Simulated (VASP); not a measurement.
# Cu2Ni3 (P-6m2) in VASP: single point with PBE

Aim: the single point of Cu2Ni3 with PBE.

Program: VASP 6.6.1. These are calculated values, not measurements. Logs are shortened: lines on timing, memory, paths and dates and some standing lists are left out, and cuts for length are marked.

## 1. The cell of the first run

Symmetry: P-6m2, No. 187, hexagonal system. Conventional cell: a = 2.474 Å, b = 2.474 Å, c = 21.015 Å, α = 90.00°, β = 90.00°, γ = 120.00°. Cu (site symmetry -6m2) has 6 Cu at 2.47 Å and 6 Ni at 2.54 Å within 3.3 Å. Cu (site symmetry 3m) has 9 Cu at 2.47 to 2.54 Å and 3 Ni at 2.54 Å within 3.3 Å. Within 3.3 Å of Cu (site symmetry -6m2) lie 12 Cu at 2.47 to 2.54 Å. Within 3.3 Å of Ni (site symmetry 3m) lie 12 Ni at 2.47 to 2.54 Å. Ni (site symmetry 3m) has 9 Ni at 2.47 to 2.54 Å and 3 Cu at 2.54 Å within 3.3 Å. Ni (site symmetry 3m) has 9 Ni at 2.47 to 2.54 Å and 3 Cu at 2.54 Å within 3.3 Å.

## 2. Single point, PBE, collinear spin, ferrimagnetic start

INCAR

```
ALGO = Fast
EDIFF = 1E-6
ENCUT = 520
GGA = PE
ISIF = 2
ISMEAR = 0
ISPIN = 2
LASPH = True
LCHARG = False
LMAXMIX = 4
LORBIT = 11
LREAL = False
LWAVE = False
MAGMOM = 0 0 0 0 -2 2 -2 -2 2 -2
NBANDS = 67
NELM = 150
PREC = Accurate
SIGMA = 0.1
```

KPOINTS

```
k-points
0
Gamma
  6 6 1
```

POSCAR

```
Cu2Ni3
1.0
    2.4739877600      0.0000000000      0.0000000000
   -1.2369938800      2.1425362500      0.0000000000
    0.0000000000      0.0000000000     21.0147235700
Cu Ni
4 6
Direct
    0.3333333300      0.6666666700      0.0000000000
    0.3333333300      0.6666666700      0.4000000000
    0.3333333300      0.6666666700      0.6000000000
    0.6666666700      0.3333333300      0.5000000000
    0.3333333300      0.6666666700      0.8000000000
    0.3333333300      0.6666666700      0.2000000000
    0.6666666700      0.3333333300      0.9000000000
    0.6666666700      0.3333333300      0.1000000000
    0.6666666700      0.3333333300      0.3000000000
    0.6666666700      0.3333333300      0.7000000000
```

Potentials or basis: VASP PAW PBE potentials, release 64 (Cu, Ni).

The run is started by

```console
$ cat potpaw_PBE.64/Cu/POTCAR potpaw_PBE.64/Ni/POTCAR > POTCAR
$ mpirun -np 1 vasp_std > vasp.out
```

OUTCAR:

```text
EDIFF = 1E-6
   ENCUT = 520
   GGA = PE
   ISIF = 2
   ISMEAR = 0
   ISPIN = 2
   LASPH = True
   LORBIT = 11
   LREAL = False
   NELM = 150
   PREC = Accurate

 ion  position               nearest neighbor table
   1  0.333  0.667  0.000-   7 2.54   8 2.54   7 2.54   8 2.54   7 2.54   8 2.54
   2  0.333  0.667  0.400-   4 2.54   9 2.54   4 2.54   9 2.54   4 2.54   9 2.54
   3  0.333  0.667  0.600-   4 2.54  10 2.54   4 2.54  10 2.54   4 2.54  10 2.54
   4  0.667  0.333  0.500-   2 2.54   3 2.54   2 2.54   3 2.54   2 2.54   3 2.54
   5  0.333  0.667  0.800-  10 2.54   7 2.54  10 2.54   7 2.54  10 2.54   7 2.54
   6  0.333  0.667  0.200-   9 2.54   8 2.54   9 2.54   8 2.54   9 2.54   8 2.54
   7  0.667  0.333  0.900-   1 2.54   5 2.54   1 2.54   5 2.54   1 2.54   5 2.54
   8  0.667  0.333  0.100-   1 2.54   6 2.54   1 2.54   6 2.54   1 2.54   6 2.54
   9  0.667  0.333  0.300-   6 2.54   2 2.54   6 2.54   2 2.54   6 2.54   2 2.54
  10  0.667  0.333  0.700-   5 2.54   3 2.54   5 2.54   3 2.54   5 2.54   3 2.54

  LATTYP: Found a hexagonal cell.
 ALAT       =     2.4739877600
 C/A-ratio  =     8.4942714389

  Lattice vectors:

 A1 = (   2.4739877600,   0.0000000000,   0.0000000000)
 A2 = (  -1.2369938800,   2.1425362500,   0.0000000000)
 A3 = (   0.0000000000,   0.0000000000,  21.0147235700)

Analysis of symmetry for initial positions (statically):
=====================================================================
 Subroutine PRICEL returns:
 Original cell was already a primitive cell.

 Routine SETGRP: Setting up the symmetry group for a
 hexagonal supercell.

 Subroutine GETGRP returns: Found 12 space group operations
 (whereof 12 operations were pure point group operations)
 out of a pool of 24 trial point group operations.

The static configuration has the point symmetry D_3h.

Analysis of symmetry for dynamics (positions and initial velocities):
=====================================================================
 Subroutine PRICEL returns:
 Original cell was already a primitive cell.

 Routine SETGRP: Setting up the symmetry group for a
 hexagonal supercell.

 Subroutine GETGRP returns: Found 12 space group operations
 (whereof 12 operations were pure point group operations)
 out of a pool of 24 trial point group operations.

The dynamic configuration has the point symmetry D_3h.

Analysis of structural, dynamic, and magnetic symmetry:
=====================================================================
 Subroutine PRICEL returns:
 Original cell was already a primitive cell.

 Routine SETGRP: Setting up the symmetry group for a
 hexagonal supercell.

 Subroutine GETGRP returns: Found  6 space group operations
 (whereof  6 operations were pure point group operations)
 out of a pool of 24 trial point group operations.

The overall configuration has the point symmetry C_3v.

 Subroutine INISYM returns: Found  6 space group operations
 (whereof  6 operations are pure point group operations),
 and found     1 'primitive' translations

----------------------------------------------------------------------------------------

                                     Primitive cell

  volume of cell :     111.3908

  direct lattice vectors                    reciprocal lattice vectors
     2.473987760  0.000000000  0.000000000     0.404205718  0.233368280  0.000000000
    -1.236993880  2.142536250  0.000000000     0.000000000  0.466736560  0.000000000
     0.000000000  0.000000000 21.014723570     0.000000000  0.000000000  0.047585684

  length of vectors
     2.473987760  2.473987761 21.014723570     0.466736561  0.466736560  0.047585684

  position of ions in fractional coordinates (direct lattice)
     0.333333330  0.666666670  0.000000000
     0.333333330  0.666666670  0.400000000
     0.333333330  0.666666670  0.600000000
     0.666666670  0.333333330  0.500000000
     0.333333330  0.666666670  0.800000000
     0.333333330  0.666666670  0.200000000
     0.666666670  0.333333330  0.900000000
     0.666666670  0.333333330  0.100000000
[... 58 lines left out ...]
   NGXF,Y,Z  is equivalent  to a cutoff of  24.19, 24.19, 25.31 a.u.
 SYSTEM =  unknown system
   PREC   = accura    normal or accurate (medium, high low for compatibility)
   ISTART =      0    job   : 0-new  1-cont  2-samecut
   ICHARG =      2    charge: 1-file 2-atom 10-const
   ISPIN  =      2    spin polarized calculation?
   LNONCOLLINEAR =      F non collinear calculations
   LSORBIT =      F    spin-orbit coupling
   LASPH  =      T    aspherical Exc in radial PAW
   ENCUT  =  520.0 eV  38.22 Ry    6.18 a.u.   4.60  4.60 39.07*2*pi/ulx,y,z
   NELM   =    150;   NELMIN=  2; NELMDL= -5     # of ELM steps
   EDIFF  = 0.1E-05   stopping-criterion for ELM
   LREAL  =      F    real-space projection
   EDIFFG = 0.1E-04   stopping-criterion for IOM
   NSW    =      0    number of steps for IOM
   IBRION =     -1    ionic relax: 0-MD 1-quasi-New 2-CG
   NFREE  =      0    steps in history (QN), initial steepest desc. (CG)
   ISIF   =      2    stress and relaxation
   ISYM   =      2    0-nonsym 1-usesym 2-fastsym
   POTIM  = 0.5000    time-step for ionic-motion
   TEBEG  =    0.0;   TEEND  =   0.0 temperature during run
   PSTRESS=    0.0 pullay stress
   NELECT =     104.0000    total number of electrons
   NUPDOWN=      -1.0000    fix difference up-down
   EMIN   =  10.00;   EMAX   =-10.00  energy-range for DOS
   EFERMI =   0.00;   METHOD = LEGACY
   ISMEAR =     0;   SIGMA  =   0.10  broadening in eV -4-tet -1-fermi 0-gaus
   EFERMI_NEDOS =   21; number of points for ismear=-14 and -15
   IALGO  =     68    algorithm
   IMIX   =      4    mixing-type and parameters
     AMIX     =   0.40;   BMIX     =  1.00
     AMIX_MAG =   1.60;   BMIX_MAG =  1.00
  volume/ion in A,a.u.               =      11.14        75.17
  Fermi-wavevector in a.u.,A,eV,Ry     =   1.600060  3.023674 34.833507  2.560191
  Thomas-Fermi vector in A             =   2.697255
   LORBIT       =     11    0 simple, 1 ext, 2 COOP (PROOUT), +10 PAW based schemes
   GGA     = PE    functional components
   LHFCALC =     F    Hartree Fock is set to
   AEXX    =    0.0000 exact exchange contribution
   IVDW    =     0    specifies the selected vdW correction
   LEPSILON=     F    determine dielectric tensor
   LRPA    =     F    only Hartree local field effects (RPA)
 spin polarized calculation
 RMM-DIIS sequential band-by-band and
 Gauss-broadening in eV      SIGMA  =   0.10
  energy-cutoff  :      520.00
  volume of cell :      111.39
 maximum number of plane-waves:      3030
   NGX =  9   NGY =  9   NGZ = 79

 number of electron     104.0000025 magnetization      -0.0004952

 number of electron     104.0000024 magnetization       0.0040392

 Free energy of the ion-electron system (eV)
  ---------------------------------------------------
  ext. energy  EPLUGINS =         0.00000000
  ---------------------------------------------------
  free energy    TOTEN  =       -47.43041433 eV

  energy without entropy =      -47.36814382  energy(sigma->0) =      -47.39927907

 E-fermi :   8.7340     XC(G=0): -13.0907

 val. band max:        8.7332854586   @ k =   0.0000   0.0000   0.0000
 cond. band min:       8.7572199736   @ k =   0.1667   0.0000   0.0000
 fundamental gap:      0.0239345150
 Fermi energy:         8.7339627011

 spin component 1

 k-point     1 :       0.0000    0.0000    0.0000
  band No.  band energies     occupation
      1      -0.8624      1.00000
      2      -0.1575      1.00000
      3       0.0327      1.00000
      4       0.9387      1.00000
      5       0.9465      1.00000
      6       2.2686      1.00000
[... 458 lines left out ...]
     63      14.4024      0.00000
     64      14.6273      0.00000
 Fermi energy:         8.7339627011

 spin component 2

 k-point     1 :       0.0000    0.0000    0.0000
  band No.  band energies     occupation
      1      -0.8619      1.00000
      2      -0.1574      1.00000
      3       0.0327      1.00000
      4       0.9387      1.00000
      5       0.9466      1.00000
      6       2.2687      1.00000
[... 458 lines left out ...]
     63      14.4025      0.00000
     64      14.6275      0.00000
 [bands above 64 left out]

------------------------ aborting loop because EDIFF is reached ----------------------------------------

  FORCE on cell =-STRESS in cart. coord.  units (eV):
  Direction    XX          YY          ZZ          XY          YZ          ZX
  --------------------------------------------------------------------------------------
  -------------------------------------------------------------------------------------
  Total        3.5553231      3.5553231     -1.5865903      0.0000000      0.0000000      0.0000000
  in kB       51.1375892     51.1375893    -22.8205429      0.0000000      0.0000000      0.0000000
  external PRESSURE =      26.4848785 kB  Pullay stress =       0.0000000 kB

 VOLUME and BASIS-vectors are now :
 -----------------------------------------------------------------------------
  energy-cutoff  :      520.00
  volume of cell :      111.39
      direct lattice vectors                 reciprocal lattice vectors
     2.473987760  0.000000000  0.000000000     0.404205718  0.233368280  0.000000000
    -1.236993880  2.142536250  0.000000000     0.000000000  0.466736560  0.000000000
     0.000000000  0.000000000 21.014723570     0.000000000  0.000000000  0.047585684

 POSITION                                       TOTAL-FORCE (eV/Angst)
 -----------------------------------------------------------------------------------
     -0.00000      1.42836      0.00000        -0.000000     -0.000000     -0.000101
     -0.00000      1.42836      8.40589         0.000000      0.000000     -0.321825
     -0.00000      1.42836     12.60883         0.000000     -0.000000      0.323048
      1.23699      0.71418     10.50736         0.000000      0.000000      0.000070
     -0.00000      1.42836     16.81178        -0.000000      0.000000      0.024511
     -0.00000      1.42836      4.20294        -0.000000      0.000000     -0.024103
      1.23699      0.71418     18.91325        -0.000000      0.000000     -0.371341
      1.23699      0.71418      2.10147        -0.000000     -0.000000      0.371045
      1.23699      0.71418      6.30442        -0.000000      0.000000     -0.258617
      1.23699      0.71418     14.71031        -0.000000      0.000000      0.257312
 -----------------------------------------------------------------------------------
    total drift:                                0.000003     -0.000002     -0.000492

  FREE ENERGIE OF THE ION-ELECTRON SYSTEM (eV)
  ---------------------------------------------------
  free  energy   TOTEN  =       -47.4304143291 eV

  energy  without entropy=      -47.3681438167  energy(sigma->0) =      -47.39927907

 total charge

# of ion       s       p       d       tot
------------------------------------------
    1        0.463   0.423   9.177  10.063
    2        0.465   0.426   9.176  10.067
    3        0.465   0.426   9.176  10.067
    4        0.467   0.420   9.183  10.071
    5        0.485   0.470   8.313   9.268
    6        0.485   0.470   8.312   9.268
    7        0.484   0.463   8.343   9.290
    8        0.484   0.463   8.342   9.290
    9        0.484   0.464   8.344   9.292
   10        0.484   0.464   8.346   9.294
--------------------------------------------------
tot          4.766   4.491  86.712  95.969

 magnetization (x)

# of ion       s       p       d       tot
------------------------------------------
    1       -0.000   0.000  -0.000  -0.000
    2       -0.003  -0.010  -0.006  -0.020
    3        0.003   0.010   0.006   0.019
    4        0.000   0.000  -0.000   0.000
    5        0.005   0.020  -0.647  -0.622
    6       -0.005  -0.020   0.648   0.623
    7        0.004   0.016  -0.479  -0.460
    8       -0.004  -0.016   0.479   0.460
    9       -0.003  -0.016   0.373   0.354
   10        0.003   0.016  -0.370  -0.351
--------------------------------------------------
tot         -0.000  -0.000   0.004   0.004
```

Wall time 7.2 min (1 thread of AMD EPYC 7R13 (Zen 3), shared host); peak memory 0.27 GiB.

Results:

| Item | Value |
| --- | --- |
| Free energy | -47.4304 eV |
| Pressure | 2.6 GPa |
| Largest force | 0.371 eV/Å |
| Band gap on the k mesh | zero (filled and empty bands overlap) |
| Net moment | 0.00 μB per cell |
| Site moments | Cu -0.00, -0.02, +0.02, +0.00; Ni -0.62, +0.62, -0.46, +0.46, +0.35, -0.35 μB |
| Valence electrons inside the program's atomic spheres | Cu 10.06, 10.07 (each value once); Ni 9.27, 9.29 (each value once) |

Forces in eV/Å, atoms in the order of the input:
```
Cu   0.000  0.000  0.000
Cu   0.000  0.000 -0.322
Cu   0.000  0.000  0.323
Cu   0.000  0.000  0.000
Ni   0.000  0.000  0.025
Ni   0.000  0.000 -0.024
Ni   0.000  0.000 -0.371
Ni   0.000  0.000  0.371
Ni   0.000  0.000 -0.259
Ni   0.000  0.000  0.257
```

Stress tensor (GPa, compression positive):
```
 5.11  0.00  0.00
 0.00  5.11  0.00
 0.00  0.00 -2.28
```

Caveat: the k points lie up to 0.49 Å⁻¹ apart, too coarse for converged energies and pressures of a metal.

The gap in the log of VASP goes by the Fermi energy; the results here count the filled bands.